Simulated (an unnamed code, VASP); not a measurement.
**TiAsSe3: VASP beside the unnamed code**

```
Ti As Se
1.0
     4.98374    0.00000    0.00000
     0.00000    4.98374    0.00000
     0.00000    0.00000    4.98374
Ti As Se
1 1 3
Direct
  0.00000 0.00000 0.00000
  0.50000 0.50000 0.50000
  0.50000 0.00000 0.50000
  0.00000 0.50000 0.50000
  0.50000 0.50000 0.00000
```

Change from the starting cell: species swapped into the KAgF3 type (Cmmm, No. 65).

Alike in both runs: functional PBE; k mesh 8 × 8 × 8; occupations gaussian, width 0.1 eV; collinear spin.

The unnamed code relaxed the structure, and its values are those at the end. VASP's run is a single point on that final structure, the one shown.

```csv
,VASP,unnamed code
version,VASP 6.6.1,unnamed code
potentials or method,"VASP PAW PBE potentials, release 64 (Ti_sv, As, Se)","scalar-relativistic, plane waves, PAW"
plane-wave cutoff (eV),520,420
valence electrons in the cell,35,75
```

```tsv
	VASP	unnamed code	unnamed code less VASP
gap on the k mesh at the Fermi level (eV)	none	none	-
pressure (GPa)	-1.0	0.0	+0.97
net moment per atom (μB)	0.00	0.25	+0.253
size of the moment on the site where the two differ most (μB)	0.00	1.76	+1.763
```

The net moments are unlike, so the other rows may belong to different states. Site moments also hang on the region over which each program counts them. A gap of «none» marks a metal or a gap that the smearing closes. VASP's potentials hold 35 valence electrons a cell and the unnamed code's 75, so a difference there can come from the potentials and not from the codes. The unnamed code's warnings: given moment on shells.

Run times:

- unnamed code: 134 s of wall time on 1 thread of an Arm Neoverse V1, started by `dft run input.yaml --threads 1 --pin off --max-ram 2560MiB --backend cpu --events-out ev --progress --plain --runs-dir out`.

Each time is that of a single run on a shared host, so it is rough. The unnamed code's time covers its whole relaxation, of 3 steps. The unnamed code was a development build.
